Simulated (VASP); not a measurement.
## TiSi2: single point with PBE

The system is TiSi2.

```
CELL_PARAMETERS angstrom
0.00000 4.09036 4.23290
2.37048 0.00000 4.23290
2.37048 4.09036 0.00000
ATOMIC_POSITIONS crystal
Ti 0.75000 0.75000 0.75000
Ti 0.50000 0.50000 0.50000
Si 0.08300 0.41700 0.08300
Si 0.41700 0.08300 0.41700
Si 0.16700 0.83300 0.16700
Si 0.83300 0.16700 0.83300
```

```
Program                : VASP 6.6.1
Task                   : single point
Functional             : PBE
Potentials or basis    : VASP PAW PBE potentials, release 64 (Ti_sv, Si)
Cutoff                 : 520 eV
k mesh                 : 8 × 8 × 8
Occupations            : fermi-dirac, width 0.08 eV
Spin                   : no spin polarisation
Dipole correction      : no
Further INCAR settings : ALGO = Normal; EDIFF = 1e-06; NBANDS = 29
```

| Property | Result |
| --- | --- |
| Pressure | 5.5 GPa |
| Largest force | 0.209 eV/Å |
| Band gap on the k mesh | zero (bands 20 and 21 overlap by 1.89 eV) |

Forces in eV/Å, atoms in the order of the input:
```
Ti   0.000  0.000  0.000
Ti   0.000  0.000  0.000
Si   0.000  0.209  0.000
Si   0.000 -0.209  0.000
Si   0.000 -0.209  0.000
Si   0.000  0.209  0.000
```

Stress tensor (GPa, compression positive):
```
6.07 0.00 0.00
0.00 4.66 0.00
0.00 0.00 5.84
```

Levels at points of the mesh, in eV from the Fermi level:
| k point | band 18 | band 19 | band 20 | band 21 | band 22 | band 23 |
| --- | --- | --- | --- | --- | --- | --- |
| (0.00, 0.00, 0.00) | -1.96 | -1.73 | -1.52 | -0.96 | 2.07 | 3.28 |
| (0.50, 0.00, 0.00) | -1.12 | -0.06 | 0.17 | 1.07 | 1.39 | 1.82 |
| (0.50, 0.50, 0.00) | -1.62 | -1.06 | -1.06 | 0.82 | 0.82 | 3.30 |
| (0.50, 0.00, 0.50) | -2.44 | -0.87 | -0.87 | 1.29 | 1.29 | 3.39 |
| (0.00, 0.50, 0.50) | -1.28 | -0.67 | -0.67 | 0.94 | 0.94 | 2.35 |

Run time: 5.1 min on 1 thread of Oxide Virtual Turin-like Processor (shared host), peak memory 0.32 GiB.

Caveat: the cell stands under pressure.
